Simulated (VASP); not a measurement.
Wanted: the native input for a VASP 6.6.1 run.

```yaml
Task: single point
Functional: PBEsol
Potentials_or_basis: VASP PAW PBE potentials, release 64 (Pd)
Cutoff: 520 eV
k_mesh: 16 × 16 × 16
Occupations: gaussian, width 0.1 eV
Spin: no spin polarisation
Dipole_correction: no
Further_INCAR_settings: ALGO = Fast; EDIFF = 1e-06; NBANDS = 11
```

The structure of Pd lies in POSCAR:

```
Pd
1.0
   -1.6308484672      1.6477662108      1.5372820249
    1.6477662108     -1.6308484672      1.5372820249
    1.7098084191      1.7098084191     -1.5203642814
Pd
1
Direct
    0.0000000000      0.0000000000      0.0000000000
```

This cell differs from its parent crystal: strained.

One way to write it, as run:

INCAR

```
SYSTEM = Pd
PREC = Accurate ; ENCUT = 520
EDIFF = 1E-6 ; ISMEAR = 0
SIGMA = 0.1 ; LREAL = .False.
LASPH = .True. ; NELM = 100
ALGO = Fast ; ISIF = 2
LWAVE = .False. ; LCHARG = .False.
GGA = PS ; NBANDS = 11
```

KPOINTS

```
Automatic mesh
0
Gamma
  16 16 16
  0 0 0
```

Potentials or basis: VASP PAW PBE potentials, release 64 (Pd).

Command:

```sh
$ cat potpaw_PBE.64/Pd/POTCAR > POTCAR
$ mpirun -np 1 vasp_std > vasp.out
```

It gave:

```json
{
 "Pressure": "-20.8 GPa",
 "Band gap on the k mesh": "zero (bands 5 and 6 overlap by 1.27 eV)"
}
```

Caveat: the cell differs from its parent crystal (strained); the cell stands under tension; the PAW data sets were made with another functional, which shifts forces and pressure a little.

Wall time 51 s on 1 thread of Intel(R) Xeon(R) 6975P-C (Granite Rapids), on a shared host, peak memory 0.31 GiB.
